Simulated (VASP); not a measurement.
# Sc in VASP: single point with LDA

Aim: the single point of Sc with LDA.

Program: VASP 6.6.1. These are calculated values, not measurements. Logs are shortened: lines on timing, memory, paths and dates and some standing lists are left out, and cuts for length are marked.

## 1. The cell of the first run

The cell holds a slab with vacuum, 3 atoms: a = 3.120 Å, b = 3.120 Å, c = 24.833 Å, α = 90.00°, β = 90.00°, γ = 120.00°.

## 2. Single point, LDA

INCAR

```
SYSTEM = Sc
PREC     = Accurate       ! precision mode
ENCUT    = 400            ! plane-wave cutoff, eV
EDIFF    = 1E-6           ! SCF threshold, eV
ISMEAR   = 1              ! smearing method
SIGMA    = 0.1            ! smearing width, eV
LREAL    = .False.        ! projectors in reciprocal space
LASPH    = .True.         ! aspherical terms in the spheres
NELM     = 120            ! most SCF steps
ALGO     = Normal         ! electronic algorithm
ISIF     = 2              ! what is computed and relaxed
LWAVE    = .False.        ! write WAVECAR
LCHARG   = .False.        ! write CHGCAR
LDIPOL   = .True.       
IDIPOL   = 3            
DIPOL    = 0.5 0.5 0.383
GGA      = CA             ! functional
NBANDS   = 24             ! bands
GGA_COMPAT= .False.      
NELMDL   = -8
```

KPOINTS

```
regular mesh
0
Gamma
  12 12 1
  0 0 0
```

POSCAR

```
Sc
1.0
    3.1200735913      0.0000000000      0.0000000000
   -1.5600367957      2.7020629918      0.0000000000
    0.0000000000      0.0000000000     24.8330832871
Sc
3
Direct
    0.3333333333      0.6666666667      0.2818820329
    0.6666666667      0.3333333333      0.3817795916
    0.3333333333      0.6666666667      0.4846626027
```

Potentials or basis: VASP PAW LDA potentials, release 64 (Sc_sv).

The run is started by

```bash
$ cat potpaw_LDA.64/Sc_sv/POTCAR > POTCAR
$ mpirun -np 1 vasp_std > vasp.out
```

OUTCAR:

```text
SYSTEM = Sc
   PREC = Accurate
   ENCUT = 400
   EDIFF = 1E-6
   ISMEAR = 1
   LREAL = .False.
   LASPH = .True.
   NELM = 120
   ISIF = 2
   GGA = CA
   NELMDL = -8

 ion  position               nearest neighbor table
   1  0.333  0.667  0.282-   2 3.07   2 3.07   2 3.07
   2  0.667  0.333  0.382-   1 3.07   1 3.07   1 3.07   3 3.13   3 3.13   3 3.13
   3  0.333  0.667  0.485-   2 3.13   2 3.13   2 3.13

  LATTYP: Found a hexagonal cell.
 ALAT       =     3.1200735913
 C/A-ratio  =     7.9591338346

  Lattice vectors:

 A1 = (   3.1200735913,   0.0000000000,   0.0000000000)
 A2 = (  -1.5600367957,   2.7020629918,   0.0000000000)
 A3 = (   0.0000000000,   0.0000000000,  24.8330832871)

Analysis of symmetry for initial positions (statically):
=====================================================================
 Subroutine PRICEL returns:
 Original cell was already a primitive cell.

 Routine SETGRP: Setting up the symmetry group for a
 hexagonal supercell.

 Subroutine GETGRP returns: Found  6 space group operations
 (whereof  6 operations were pure point group operations)
 out of a pool of 24 trial point group operations.

The static configuration has the point symmetry C_3v.

Analysis of symmetry for dynamics (positions and initial velocities):
=====================================================================
 Subroutine PRICEL returns:
 Original cell was already a primitive cell.

 Routine SETGRP: Setting up the symmetry group for a
 hexagonal supercell.

 Subroutine GETGRP returns: Found  6 space group operations
 (whereof  6 operations were pure point group operations)
 out of a pool of 24 trial point group operations.

The dynamic configuration has the point symmetry C_3v.

 Subroutine INISYM returns: Found  6 space group operations
 (whereof  6 operations are pure point group operations),
 and found     1 'primitive' translations

----------------------------------------------------------------------------------------

                                     Primitive cell

  volume of cell :     209.3587

  direct lattice vectors                    reciprocal lattice vectors
     3.120073591  0.000000000  0.000000000     0.320505261  0.185043799  0.000000000
    -1.560036796  2.702062992  0.000000000     0.000000000  0.370087597  0.000000000
     0.000000000  0.000000000 24.833083287     0.000000000  0.000000000  0.040268862

  length of vectors
     3.120073591  3.120073591 24.833083287     0.370087597  0.370087597  0.040268862

  position of ions in fractional coordinates (direct lattice)
     0.333333333  0.666666667  0.281882033
     0.666666667  0.333333333  0.381779592
     0.333333333  0.666666667  0.484662603

  ion indices of the primitive-cell ions
   primitive index   ion index
                 1           1
                 2           2
                 3           3

----------------------------------------------------------------------------------------

 KPOINTS: regular mesh

Automatic generation of k-mesh.
 Grid dimensions read from file:
 generate k-points for:   12   12    1

 Generating k-lattice:

  Cartesian coordinates                     Fractional coordinates (reciprocal lattice)
     0.026708772  0.015420317  0.000000000     0.083333333  0.000000000  0.000000000
     0.000000000  0.030840633  0.000000000     0.000000000  0.083333333  0.000000000
     0.000000000  0.000000000  0.040268862     0.000000000  0.000000000  1.000000000

  Length of vectors
     0.030840633  0.030840633  0.040268862

  Shift w.r.t. Gamma in fractional coordinates (k-lattice)
     0.000000000  0.000000000  0.000000000

 Subroutine IBZKPT returns following result:
 ===========================================

 Found     19 irreducible k-points:

 Following reciprocal coordinates:
            Coordinates               Weight
  0.000000  0.000000  0.000000      1.000000
  0.083333  0.000000  0.000000      6.000000
  0.166667  0.000000  0.000000      6.000000
  0.250000  0.000000  0.000000      6.000000
  0.333333  0.000000  0.000000      6.000000
  0.416667 -0.000000  0.000000      6.000000
[... 11 lines left out ...]
  0.333333  0.250000  0.000000     12.000000
  0.333333  0.333333  0.000000      2.000000
   k-points           NKPTS =     19   k-points in BZ     NKDIM =     19   number of bands    NBANDS=     24
   number of dos      NEDOS =    301   number of ions     NIONS =      3
   total plane-waves  NPLWV =  64800
   dimension x,y,z NGX =    20 NGY =   20 NGZ =  162
   dimension x,y,z NGXF=    40 NGYF=   40 NGZF=  324
   ions per type =               3
   NGX,Y,Z   is equivalent  to a cutoff of  10.66, 10.66, 10.85 a.u.
   NGXF,Y,Z  is equivalent  to a cutoff of  21.31, 21.31, 21.69 a.u.
 SYSTEM =  Sc
   PREC   = accura    normal or accurate (medium, high low for compatibility)
   ISTART =      0    job   : 0-new  1-cont  2-samecut
   ICHARG =      2    charge: 1-file 2-atom 10-const
   ISPIN  =      1    spin polarized calculation?
   LNONCOLLINEAR =      F non collinear calculations
   LSORBIT =      F    spin-orbit coupling
   LASPH  =      T    aspherical Exc in radial PAW
   ENCUT  =  400.0 eV  29.40 Ry    5.42 a.u.   5.09  5.09 40.50*2*pi/ulx,y,z
   NELM   =    120;   NELMIN=  2; NELMDL= -8     # of ELM steps
   EDIFF  = 0.1E-05   stopping-criterion for ELM
   LREAL  =      F    real-space projection
   EDIFFG = 0.1E-04   stopping-criterion for IOM
   NSW    =      0    number of steps for IOM
   IBRION =     -1    ionic relax: 0-MD 1-quasi-New 2-CG
   NFREE  =      0    steps in history (QN), initial steepest desc. (CG)
   ISIF   =      2    stress and relaxation
   ISYM   =      2    0-nonsym 1-usesym 2-fastsym
   POTIM  = 0.5000    time-step for ionic-motion
   TEBEG  =    0.0;   TEEND  =   0.0 temperature during run
   PSTRESS=    0.0 pullay stress
   NELECT =      33.0000    total number of electrons
   NUPDOWN=      -1.0000    fix difference up-down
   EMIN   =  10.00;   EMAX   =-10.00  energy-range for DOS
   EFERMI =   0.00;   METHOD = LEGACY
   ISMEAR =     1;   SIGMA  =   0.10  broadening in eV -4-tet -1-fermi 0-gaus
   EFERMI_NEDOS =   21; number of points for ismear=-14 and -15
   IALGO  =     38    algorithm
   IMIX   =      4    mixing-type and parameters
     AMIX     =   0.40;   BMIX     =  1.00
     AMIX_MAG =   1.60;   BMIX_MAG =  1.00
  volume/ion in A,a.u.               =      69.79       470.94
  Fermi-wavevector in a.u.,A,eV,Ry     =   0.884333  1.671147 10.640366  0.782045
  Thomas-Fermi vector in A             =   2.005219
   LORBIT       =      0    0 simple, 1 ext, 2 COOP (PROOUT), +10 PAW based schemes
   GGA     = CA    functional components
   LHFCALC =     F    Hartree Fock is set to
   AEXX    =    0.0000 exact exchange contribution
   IVDW    =     0    specifies the selected vdW correction
   LEPSILON=     F    determine dielectric tensor
   LRPA    =     F    only Hartree local field effects (RPA)
 non-spin polarized calculation
 Methfessel and Paxton  Order N= 1 SIGMA  =   0.10
  energy-cutoff  :      400.00
  volume of cell :      209.36
 maximum number of plane-waves:      3835
   NGX = 11   NGY = 11   NGZ = 81

 dipolmoment           0.000000      0.000000     -0.001044 electrons x Angstroem

 number of electron      32.9999995 magnetization

 dipolmoment           0.000000      0.000000      0.002817 electrons x Angstroem

 Free energy of the ion-electron system (eV)
  ---------------------------------------------------
  ext. energy  EPLUGINS =         0.00000000
  ---------------------------------------------------
  free energy    TOTEN  =       -18.53619725 eV

  energy without entropy =      -18.53573577  energy(sigma->0) =      -18.53604343

 E-fermi :  -1.1307     XC(G=0):  -4.1473

 val. band max:       -1.1359132060   @ k =   0.0000   0.0000   0.0000
 cond. band min:      -1.1282131244   @ k =   0.2500   0.0000   0.0000
 fundamental gap:      0.0077000815
 Fermi energy:        -1.1307354165

 k-point     1 :       0.0000    0.0000    0.0000
  band No.  band energies     occupation
      1     -49.9659      2.00000
      2     -49.8921      2.00000
      3     -49.3401      2.00000
      4     -29.0575      2.00000
      5     -28.9588      2.00000
      6     -28.6862      2.00000
[... 16 lines left out ...]
     23       0.4973     -0.00000
     24       0.9133      0.00000

 k-point     2 :       0.0833    0.0000    0.0000
  band No.  band energies     occupation
      1     -49.9609      2.00000
      2     -49.8870      2.00000
      3     -49.3353      2.00000
      4     -29.0490      2.00000
      5     -28.9547      2.00000
      6     -28.7207      2.00000
[... 16 lines left out ...]
     23       0.6282     -0.00000
     24       0.8306     -0.00000

 k-point     3 :       0.1667    0.0000    0.0000
  band No.  band energies     occupation
      1     -49.9473      2.00000
      2     -49.8733      2.00000
      3     -49.3223      2.00000
      4     -29.0261      2.00000
      5     -28.9438      2.00000
      6     -28.8129      2.00000
[... 16 lines left out ...]
     23       0.8441     -0.00000
     24       1.0020      0.00000
[... 379 lines left out ...]
 k-point    18 :       0.3333    0.2500    0.0000
  band No.  band energies     occupation
      1     -49.8844      2.00000
      2     -49.8094      2.00000
      3     -49.2621      2.00000
      4     -29.0916      2.00000
      5     -29.0283      2.00000
      6     -28.9482      2.00000
[... 16 lines left out ...]
     23       1.2135      0.00000
     24       2.0436      0.00000

 k-point    19 :       0.3333    0.3333    0.0000
  band No.  band energies     occupation
      1     -49.8819      2.00000
      2     -49.8069      2.00000
      3     -49.2597      2.00000
      4     -29.0372      2.00000
      5     -29.0257      2.00000
      6     -28.9706      2.00000
[... 16 lines left out ...]
     23       1.3090      0.00000
     24       2.0564      0.00000

------------------------ aborting loop because EDIFF is reached ----------------------------------------

 vacuum level on the upper side and lower side of the slab       (xc-potential included)        -0.192        -0.246

  FORCE on cell =-STRESS in cart. coord.  units (eV):
  Direction    XX          YY          ZZ          XY          YZ          ZX
  --------------------------------------------------------------------------------------
  -------------------------------------------------------------------------------------
  Total        0.7755396      0.7755396     -0.3889856     -0.0000000      0.0000000     -0.0000000
  in kB        5.9350394      5.9350394     -2.9768241     -0.0000000      0.0000000     -0.0000000
  external PRESSURE =       2.9644182 kB  Pullay stress =       0.0000000 kB

 VOLUME and BASIS-vectors are now :
 -----------------------------------------------------------------------------
  energy-cutoff  :      400.00
  volume of cell :      209.36
      direct lattice vectors                 reciprocal lattice vectors
     3.120073591  0.000000000  0.000000000     0.320505261  0.185043799  0.000000000
    -1.560036796  2.702062992  0.000000000     0.000000000  0.370087597  0.000000000
     0.000000000  0.000000000 24.833083287     0.000000000  0.000000000  0.040268862

 POSITION                                       TOTAL-FORCE (eV/Angst)
 -----------------------------------------------------------------------------------
     -0.00000      1.80138      7.00000         0.000000      0.000000     -0.008864
      1.56004      0.90069      9.48076         0.000000     -0.000000      0.144667
     -0.00000      1.80138     12.03567        -0.000000      0.000000     -0.135804
 -----------------------------------------------------------------------------------
    total drift:                                0.000000     -0.000000      0.000109

  FREE ENERGIE OF THE ION-ELECTRON SYSTEM (eV)
  ---------------------------------------------------
  free  energy   TOTEN  =       -18.5361972542 eV

  energy  without entropy=      -18.5357357708  energy(sigma->0) =      -18.53604343

 vacuum level on the upper side and lower side of the slab         2.427         2.369
```

Wall time 93 s (1 thread of Intel Xeon (Emerald Rapids), shared host); peak memory 0.22 GiB.

Results:

```yaml
Free_energy: -18.5362 eV
Largest_force: 0.145 eV/Å
Band_gap_on_the_k_mesh: zero (an odd number of electrons rules out a gap without spin polarisation)
```

Forces on the atoms (eV/Å):
```
Sc   0.000  0.000 -0.009
Sc   0.000  0.000  0.145
Sc   0.000  0.000 -0.136
```

Levels at points of the mesh, in eV from the Fermi level:
```tsv
k point	band 15	band 16	band 17	band 18	band 19	band 20
(0.00, 0.00, 0.00)	-2.39	-0.01	0.10	0.78	1.49	1.56
(0.50, 0.00, 0.00)	-1.28	-0.53	-0.20	0.54	0.91	1.59
```
